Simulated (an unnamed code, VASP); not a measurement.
## In3Ga6BP10: VASP beside the unnamed code

Contents of INCAR:

```
  PREC = Accurate
  ENCUT = 600
  EDIFF = 1E-6
  ISMEAR = 0
  SIGMA = 0.1
  LREAL = Auto
  LASPH = T
  NELM = 100
  ALGO = Normal
  ISIF = 3
  LWAVE = F
  LCHARG = F
  GGA = PE
  IBRION = 2
  NSW = 45
  EDIFFG = -0.04
  ISYM = 0
  KPAR = 4
```

The input KPOINTS:

```
Automatic mesh
0
Gamma
  3 3 2
```

The input POSCAR:

```
In3Ga6BP10
1.0
    2.7910232134      2.7916975358      5.4842914891
   -2.8065742599     -2.8035402230      5.4979883559
    8.3467232779     -5.5524132603      2.7398280200
B P Ga In
1 10 6 3
Direct
    0.2988443161      0.4982295328      0.3967920317
    0.5849856131      0.8646516148      0.6025963931
    0.4769923563      0.3963125696      0.8042537037
    0.9863913723      0.8692990587      0.8073848978
    0.3556848954      0.8731870523      0.0205526573
    0.7719180645      0.8685002391      0.1860168797
    0.6277276387      0.4003689589      0.3983009180
    0.2014223984      0.8172141803      0.3902956883
    0.0988774916      0.4017408302      0.5699223699
    0.8828845012      0.3740813433      0.9963024628
    0.2699423431      0.3791411418      0.2304536852
    0.1091798718      0.5020584952      0.7904250699
    0.9993201552      0.0018925848      0.0017659934
    0.3946838756      0.9961081825      0.2113825722
    0.7035782370      0.5028316690      0.5918374779
    0.4934571999      0.5005975766      0.0165626429
    0.8948510305      0.5003026285      0.2035898883
    0.2032907510      0.0012059941      0.5895035780
    0.5938380623      0.0032786576      0.8131391672
    0.8053540537      0.0005296866      0.3919060134
```

Input for the unnamed code:

```yaml
crystal:
  lattice:
    - [2.7910232134, 2.7916975358, 5.4842914891]
    - [-2.8065742599, -2.803540223, 5.4979883559]
    - [8.3467232779, -5.5524132603, 2.73982802]
  atoms:
    - { symbol: B, position: [0.2988443161, 0.4982295328, 0.3967920317] }
    - { symbol: P, position: [0.5849856131, 0.8646516148, 0.6025963931] }
    - { symbol: P, position: [0.4769923563, 0.3963125696, 0.8042537037] }
    - { symbol: P, position: [0.9863913723, 0.8692990587, 0.8073848978] }
    - { symbol: P, position: [0.3556848954, 0.8731870523, 0.0205526573] }
    - { symbol: P, position: [0.7719180645, 0.8685002391, 0.1860168797] }
    - { symbol: P, position: [0.6277276387, 0.4003689589, 0.398300918] }
    - { symbol: P, position: [0.2014223984, 0.8172141803, 0.3902956883] }
    - { symbol: P, position: [0.0988774916, 0.4017408302, 0.5699223699] }
    - { symbol: P, position: [0.8828845012, 0.3740813433, 0.9963024628] }
    - { symbol: P, position: [0.2699423431, 0.3791411418, 0.2304536852] }
    - { symbol: Ga, position: [0.1091798718, 0.5020584952, 0.7904250699] }
    - { symbol: Ga, position: [0.9993201552, 0.0018925848, 0.0017659934] }
    - { symbol: Ga, position: [0.3946838756, 0.9961081825, 0.2113825722] }
    - { symbol: Ga, position: [0.703578237, 0.502831669, 0.5918374779] }
    - { symbol: Ga, position: [0.4934571999, 0.5005975766, 0.0165626429] }
    - { symbol: Ga, position: [0.8948510305, 0.5003026285, 0.2035898883] }
    - { symbol: In, position: [0.203290751, 0.0012059941, 0.589503578] }
    - { symbol: In, position: [0.5938380623, 0.0032786576, 0.8131391672] }
    - { symbol: In, position: [0.8053540537, 0.0005296866, 0.3919060134] }
  symmetry: { detect: false }
basis:
  ecutwfc: 420
kpoints:
  mp_grid: { grid: [3, 3, 2] }
hamiltonian:
  xc: pbe
scf:
  occupations: { method: gaussian, width: 0.1 }
  lower_state_search: "off"
output:
  forces: true
  stress: true
  eigenvalues: true
relax:
  adjacent_minimum: "off"
  f_tol: 0.04
  max_steps: 25
  cell: { stress_tol: 0.3 }
```

Alike in both runs: task relaxation of cell and atoms; functional PBE; k mesh 3 × 3 × 2; occupations gaussian, width 0.1 eV; no spin polarisation.

|  | VASP | unnamed code |
| --- | --- | --- |
| version | VASP 6.6.1 | unnamed code |
| potentials or method | VASP PAW PBE potentials, release 64 (B, P, Ga_d, In_d) | scalar-relativistic, plane waves, PAW |
| plane-wave cutoff (eV) | 600 | 420 |
| valence electrons in the cell | 170 | 170 |

The unnamed code gave:

- gap on the k mesh at the Fermi level, each at its own relaxed structure (eV): 0.85
- relaxed volume (Å³/atom): 21.31
- relaxed length of the cell vector where the two differ most in proportion (Å): 6.783

Problem. What did VASP give for the same quantities?

Solution. gap on the k mesh at the Fermi level, each at its own relaxed structure (eV): 0.84; relaxed volume (Å³/atom): 21.30; relaxed length of the cell vector where the two differ most in proportion (Å): 6.777.

Run times:

- unnamed code: 74 s of wall time on 4 threads of an AMD EPYC 7R43 (Zen 3), started by `dft run input.yaml --threads 4 --pin off --max-ram 9216MiB --backend cpu --events-out ev --progress --plain --runs-dir out`.

Each run was timed once on a shared host, so it is rough. The unnamed code's time covers its whole relaxation, of 5 steps. The unnamed code was a development build. These times show the scale of the cost.
